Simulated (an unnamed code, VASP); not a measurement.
## HfO2: VASP beside the unnamed code

POSCAR

```
HfO2
1.0
    0.0000000000      2.6853750000      2.5575000000
    2.4296250000      0.0000000000      2.5575000000
    2.4296250000      2.6853750000      0.0000000000
Hf O
1 2
Direct
    0.0000000000      0.0000000000      0.0000000000
    0.2500000000      0.2500000000      0.2500000000
    0.7500000000      0.7500000000      0.7500000000
```

Contents of INCAR.step1:

```
ALGO = Normal
EDIFF = 1E-4
ENCUT = 520
GGA = PE
ISMEAR = 0
LASPH = True
LCHARG = False
LREAL = False
LWAVE = True
NBANDS = 18
NELM = 60
PREC = Accurate
SIGMA = 0.05
```

The input INCAR.step2:

```
ALGO = Normal
EDIFF = 1E-7
ENCUT = 520
ISIF = 2
ISMEAR = 0
ISTART = 1
LASPH = True
LCHARG = False
LMIXTAU = True
LREAL = False
LWAVE = False
METAGGA = R2SCAN
NBANDS = 18
NELM = 60
PREC = Accurate
SIGMA = 0.05
```

File KPOINTS:

```
k-points
0
Gamma
  8 8 8
```

Input for the unnamed code:

```yaml
crystal:
  lattice:
    - [0.0, 2.685375, 2.5575]
    - [2.429625, 0.0, 2.5575]
    - [2.429625, 2.685375, 0.0]
  atoms:
    - { symbol: Hf, position: [0.0, 0.0, 0.0] }
    - { symbol: O, position: [0.25, 0.25, 0.25] }
    - { symbol: O, position: [0.75, 0.75, 0.75] }
basis:
  ecutwfc: 500
kpoints:
  mp_grid: { grid: [8, 8, 8] }
hamiltonian:
  xc: r2scan
scf:
  occupations: { method: gaussian, width: 0.05 }
output:
  forces: true
  stress: true
  eigenvalues: true
```

Change from the starting cell: strain -0.0500 x Voigt [1, -1, 0, 0, 0, 0], atoms carried along.

Alike in both runs: task single point; functional r2SCAN; k mesh 8 × 8 × 8; occupations gaussian, width 0.05 eV; no spin polarisation.

```csv
,VASP,unnamed code
version,VASP 6.6.1,unnamed code
potentials or method,"VASP PAW PBE potentials, release 64 (Hf_pv, O)","scalar-relativistic, plane waves, PAW"
plane-wave cutoff (eV),520,500
valence electrons in the cell,22,38
```

```tsv
	VASP	unnamed code	unnamed code less VASP
gap on the k mesh at the Fermi level (eV)	3.05	3.06	+0.010
least direct gap on the mesh (eV)	3.40	3.41	+0.007
pressure (GPa)	-11.1	-7.5	+3.58
traceless stress, the component that is largest in VASP (GPa)	24.31	23.95	-0.364
```

VASP's potentials were made for PBE, not for r2SCAN. With one functional, cell and mesh, what is left measures potentials, basis and numerics. VASP's potentials hold 22 valence electrons a cell and the unnamed code's 38, so a difference there can come from the potentials and not from the codes.

Spin-orbit coupling is off throughout.

Run times:

- unnamed code: 5 s of wall time on 1 thread of an Intel Xeon 6975P-C (Granite Rapids), started by `dft run input.yaml --threads 1 --pin off --max-ram 2560MiB --backend cpu --events-out ev --progress --plain --runs-dir out`.

Each time is that of a single run on a host shared with other jobs, which can slow it. A run may also have computed things that aren't shown. The unnamed code was a development build. These times show the scale of the cost.
